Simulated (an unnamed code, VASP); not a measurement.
# Two plane-wave programs on Mg

```
Mg
1.0
     3.20930    0.00000    0.00000
    -1.60465    2.77934    0.00000
     0.00000    0.00000    5.21030
Mg
2
Direct
  0.33333 0.66667 0.25000
  0.66667 0.33333 0.75000
```

Alike in both runs: task relaxation of cell and atoms; functional LDA; k mesh 12 × 12 × 6; occupations gaussian, width 0.1 eV; no spin polarisation.

|  | VASP | unnamed code |
| --- | --- | --- |
| version | VASP 6.6.1 | unnamed code |
| potentials or method | VASP PAW LDA potentials, release 64 (Mg_sv), cutoff 750 eV | scalar-relativistic, plane waves, PAW |
| valence electrons in the cell | 20 | 20 |

|  | VASP | unnamed code | unnamed code less VASP |
| --- | --- | --- | --- |
| gap on the k mesh at the Fermi level, each at its own relaxed structure (eV) | none | none | - |
| relaxed volume (Å³/atom) | 21.38 | 21.62 | +0.242 |
| relaxed length of the cell vector where the two differ most (Å) | 3.135 | 3.148 | +0.0129 |

The unnamed code warns that its potentials were made for another functional, while VASP's fit it. LDA's correlation is that of Perdew and Zunger in VASP and of Perdew and Wang (1992) in the unnamed code. A gap of «none» marks a metal or a gap that the smearing closes.

Cost of the runs:

- unnamed code: 7.4 s of wall time on 2 threads of an Intel Xeon at 2.3 GHz, started by `dft run input.yaml --threads 2 --pin off --max-ram 6144MiB --backend cpu --events-out ev --progress --plain --runs-dir out`.

Each run was timed once on a shared host, so it is rough. The unnamed code's time covers its whole relaxation, of 5 steps. The unnamed code was a development build. These times show the scale of the cost.
